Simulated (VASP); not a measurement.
# InAu4Se4 (a cell with a defect) in VASP: single point with PBE

Aim: the single point of InAu4Se4 (a cell with a defect) with PBE.

Program: VASP 6.6.1. These are calculated values, not measurements. Logs are shortened: lines on timing, memory, paths and dates and some standing lists are left out, and cuts for length are marked.

**1. The cell of the first run**

The cell holds a defect, 9 atoms: a = 3.613 Å, b = 6.612 Å, c = 8.552 Å, α = 79.01°, β = 89.70°, γ = 108.31°.

**2. Single point, PBE**

Input file POSCAR:

```
InAu4Se4
1.0
   -0.0796760000      3.6120540000     -0.0280790000
    6.3211440000     -1.9377620000      0.1061320000
    1.8512640000      0.0210630000     -8.3487530000
Se Au In
4 4 1
Direct
    0.3303850000      0.6558090000      0.3124780000
    0.6720400000      0.3432930000      0.6901910000
    0.4019980000      0.7821310000      0.7315280000
    0.6011350000      0.2116070000      0.2727130000
    0.3585280000      0.7136030000      0.0188560000
    0.6448480000      0.2859730000      0.9824670000
    0.0386370000      0.0676720000      0.6976290000
    0.9711310000      0.9349410000      0.2976180000
    0.3109920000      0.3139400000      0.4476600000
```

Input file INCAR.step1:

```
SYSTEM = InAu4Se4
  ALGO = Normal
  EDIFF = 1E-6
  ENCUT = 400
  GGA = PE
  GGA_COMPAT = .FALSE.
  ISIF = 2
  ISMEAR = -1
  LASPH = .TRUE.
  LCHARG = .TRUE.
  LMAXMIX = 4
  LORBIT = 11
  LREAL = .FALSE.
  LWAVE = .FALSE.
  NBANDS = 50
  NEDOS = 2001
  NELECT = 83.0
  NELM = 120
  PREC = Accurate
  SIGMA = 0.1322
```

Input file KPOINTS.step1:

```
Automatic mesh
0
Gamma
  5 3 2
  0 0.5 0
```

Input file INCAR.step2:

```
SYSTEM = InAu4Se4
  ALGO = Normal
  EDIFF = 1E-6
  ENCUT = 400
  GGA = PE
  GGA_COMPAT = .FALSE.
  ICHARG = 11
  ISIF = 2
  ISMEAR = -5
  LASPH = .TRUE.
  LCHARG = .FALSE.
  LMAXMIX = 4
  LORBIT = 11
  LREAL = .FALSE.
  LWAVE = .FALSE.
  NEDOS = 2001
  NELECT = 83.0
  NELM = 120
  PREC = Accurate
  SIGMA = 0.1322
```

Input file KPOINTS.step2:

```
k-points
0
G
  8 5 3
  0 0 0
```

Potentials or basis: VASP PAW PBE potentials, release 64 (Se, Au, In_d).

On the command line:

```sh
$ cat potpaw_PBE.64/Se/POTCAR potpaw_PBE.64/Au/POTCAR potpaw_PBE.64/In_d/POTCAR > POTCAR
$ cp INCAR.step1 INCAR
$ cp KPOINTS.step1 KPOINTS
$ mpirun -np 1 vasp_std > vasp.out
$ cp INCAR.step2 INCAR
$ cp KPOINTS.step2 KPOINTS
$ mpirun -np 1 vasp_std > vasp.out
```

OUTCAR:

```text
SYSTEM = InAu4Se4
   EDIFF = 1E-6
   ENCUT = 400
   GGA = PE
   ICHARG = 11
   ISIF = 2
   ISMEAR = -5
   LASPH = .TRUE.
   LORBIT = 11
   LREAL = .FALSE.
   NELECT = 83.0
   NELM = 120
   PREC = Accurate

 ion  position               nearest neighbor table
   1  0.330  0.656  0.312-   9 2.31   8 2.45   5 2.46   8 2.55
   2  0.672  0.343  0.690-   7 2.43   6 2.45   9 2.46   7 2.56   9 3.17
   3  0.402  0.782  0.732-   5 2.41   7 2.45   7 2.59
   4  0.601  0.212  0.273-   9 2.15   8 2.41   6 2.43   8 2.56   9 2.93
   5  0.359  0.714  0.019-   3 2.41   1 2.46   6 3.24   6 3.37   8 3.47   8 3.52   6 3.55   7 3.60

   6  0.645  0.286  0.982-   4 2.43   2 2.45   5 3.24   5 3.37   7 3.50   8 3.55   5 3.55   7 3.55

   7  0.039  0.068  0.698-   9 2.42   2 2.43   3 2.45   2 2.56   3 2.59   6 3.50   6 3.55   5 3.60

   8  0.971  0.935  0.298-   4 2.41   1 2.45   1 2.55   4 2.56   9 2.96   5 3.47   5 3.52   6 3.55

   9  0.311  0.314  0.448-   4 2.15   1 2.31   7 2.42   2 2.46   4 2.93   8 2.96   2 3.17

  LATTYP: Found a triclinic cell.
 ALAT       =     3.6130417648
 B/A-ratio  =     3.0906444075
 C/A-ratio  =     1.7886882680
 COS(alpha) =     0.0021903416
 COS(beta)  =     0.2376114034
 COS(gamma) =     0.6430740337

  Lattice vectors:

 A1 = (  -0.0796760000,   3.6120540000,  -0.0280790000)
 A2 = (  -2.0106160000,   7.2030450000,   8.2925950000)
 A3 = (   6.2414680000,   1.6742920000,   0.0780530000)

Analysis of symmetry for initial positions (statically):
=====================================================================
 Subroutine PRICEL returns:
 Original cell was already a primitive cell.

 Routine SETGRP: Setting up the symmetry group for a
 triclinic supercell.

 Subroutine GETGRP returns: Found  1 space group operations
 (whereof  1 operations were pure point group operations)
 out of a pool of  2 trial point group operations.

The static configuration has the point symmetry C_1 .

Analysis of symmetry for dynamics (positions and initial velocities):
=====================================================================
 Subroutine PRICEL returns:
 Original cell was already a primitive cell.

 Routine SETGRP: Setting up the symmetry group for a
 triclinic supercell.

 Subroutine GETGRP returns: Found  1 space group operations
[... 134 lines left out ...]
   ISMEAR =    -5;   SIGMA  =   0.13  broadening in eV -4-tet -1-fermi 0-gaus
   EFERMI_NEDOS =   21; number of points for ismear=-14 and -15
   IALGO  =     38    algorithm
   IMIX   =      4    mixing-type and parameters
     AMIX     =   0.40;   BMIX     =  1.00
     AMIX_MAG =   1.60;   BMIX_MAG =  1.00
  volume/ion in A,a.u.               =      21.10       142.42
  Fermi-wavevector in a.u.,A,eV,Ry     =   1.242311  2.347628 20.998379  1.543337
  Thomas-Fermi vector in A             =   2.376671
   LORBIT       =     11    0 simple, 1 ext, 2 COOP (PROOUT), +10 PAW based schemes
   GGA     = PE    functional components
   LHFCALC =     F    Hartree Fock is set to
   AEXX    =    0.0000 exact exchange contribution
   IVDW    =     0    specifies the selected vdW correction
   LEPSILON=     F    determine dielectric tensor
   LRPA    =     F    only Hartree local field effects (RPA)
 non-spin polarized calculation
 Fermi weights with tetrahedron method with Bloechl corrections
  energy-cutoff  :      400.00
  volume of cell :      189.94
 maximum number of plane-waves:      3469

 number of electron      83.0000012 magnetization

 Free energy of the ion-electron system (eV)
  ---------------------------------------------------
  ext. energy  EPLUGINS =         0.00000000
  ---------------------------------------------------
  free energy    TOTEN  =       -10.20947775 eV

  energy without entropy =      -10.20947775  energy(sigma->0) =      -10.20947775

 E-fermi :   7.5903     XC(G=0): -10.8010

 val. band max:        7.7116899193   @ k =  -0.0000  -0.4000   0.3333
 cond. band min:       7.4917144450   @ k =   0.0000   0.0000   0.0000
 fundamental gap:     -0.2199754743
 Fermi energy:         7.5902635899

 k-point     1 :       0.0000    0.0000    0.0000
  band No.  band energies     occupation
      1     -10.2691      2.00000
      2      -9.5688      2.00000
      3      -9.4096      2.00000
      4      -9.1294      2.00000
      5      -9.0636      2.00000
      6      -8.6347      2.00000
[... 1237 lines left out ...]
     48      11.0259      0.00000
     49      11.5767      0.00000

 [... further k-points ...]

------------------------ aborting loop because EDIFF is reached ----------------------------------------

  FORCE on cell =-STRESS in cart. coord.  units (eV):
  Direction    XX          YY          ZZ          XY          YZ          ZX
  --------------------------------------------------------------------------------------
  -------------------------------------------------------------------------------------
  Total       56.6776693     58.0726706     54.7671198     -4.8928183      4.6700680      0.3590902
  in kB      478.0917603    489.8589809    461.9757487    -41.2722706     39.3933109      3.0290245
  external PRESSURE =     476.6421633 kB  Pullay stress =       0.0000000 kB

 VOLUME and BASIS-vectors are now :
 -----------------------------------------------------------------------------
  energy-cutoff  :      400.00
  volume of cell :      189.94
      direct lattice vectors                 reciprocal lattice vectors
    -0.079676000  3.612054000 -0.028079000     0.085162956  0.278881614  0.019587739
     6.321144000 -1.937762000  0.106132000     0.158765459  0.003775852  0.035214398
     1.851264000  0.021063000 -8.348753000     0.001731852 -0.000889951 -0.119396589

 POSITION                                       TOTAL-FORCE (eV/Angst)
 -----------------------------------------------------------------------------------
      4.69762     -0.07085     -2.54848         2.198626     -1.146632      1.293157
      3.39418      1.77676     -5.74467         3.015228      1.502710     -1.595438
      6.26618     -0.04814     -6.03563        -1.436077     -0.271295      0.019918
      1.79457      1.76703     -2.27123        -2.563112      4.920456      5.500823
      4.51713     -0.08737     -0.09176        -0.278049      0.054847     -0.106412
      3.57510      1.79577     -8.19013         0.308721     -0.084159      0.255156
      1.71618      0.02312     -5.81823        -2.391330     -0.784535     -2.671125
      6.38349      1.70235     -2.41278        -0.804907     -0.324776      0.116801
      2.78842      0.52441     -3.71282         1.950900     -3.866615     -2.812880
 -----------------------------------------------------------------------------------
    total drift:                                0.003400      0.003538      0.002743

  FREE ENERGIE OF THE ION-ELECTRON SYSTEM (eV)
  ---------------------------------------------------
  free  energy   TOTEN  =       -10.2094777473 eV

  energy  without entropy=      -10.2094777473  energy(sigma->0) =      -10.20947775

 total charge

# of ion       s       p       d       tot
------------------------------------------
    1        1.481   2.498   0.097   4.076
    2        1.495   2.415   0.102   4.012
    3        1.488   2.384   0.072   3.944
    4        1.489   2.541   0.134   4.163
    5        0.651   0.297   8.824   9.772
    6        0.668   0.271   8.824   9.763
    7        0.672   0.529   8.847  10.048
    8        0.639   0.420   8.911   9.970
    9        0.989   1.117  10.057  12.163
--------------------------------------------------
tot          9.572  12.471  45.869  67.912
```

It took 4.3 min on 1 thread of Intel Xeon Platinum 8375C at 2.90GHz (Ice Lake), shared host; peak memory 0.45 GiB.

What came out:

```yaml
Valence_electrons_inside_the_program's_atomic_spheres: Se 4.08, 4.01, 3.94, 4.16; Au 9.77, 9.76, 10.05, 9.97; In 12.16
```

Levels at points of the mesh, in eV from the Fermi level:
```
           k point  band 39  band 40  band 41  band 42  band 43  band 44
(0.00, 0.00, 0.00)    -1.86    -1.41    -1.13    -0.20    -0.10     0.72
(0.50, 0.00, 0.00)    -2.67    -1.49    -1.02    -0.37     0.07     0.89
```

Caveat: the k points lie up to 0.38 Å⁻¹ apart; the cell carries a net charge on a neutralising background, which shifts energy and pressure; the cell is charged against a uniform background, so pressure and absolute levels hang on convention; spin-orbit coupling is left out, which moves the levels of the heavy elements; an odd number of electrons without spin polarisation forces a metal; a magnetic or distorted state may lie lower.
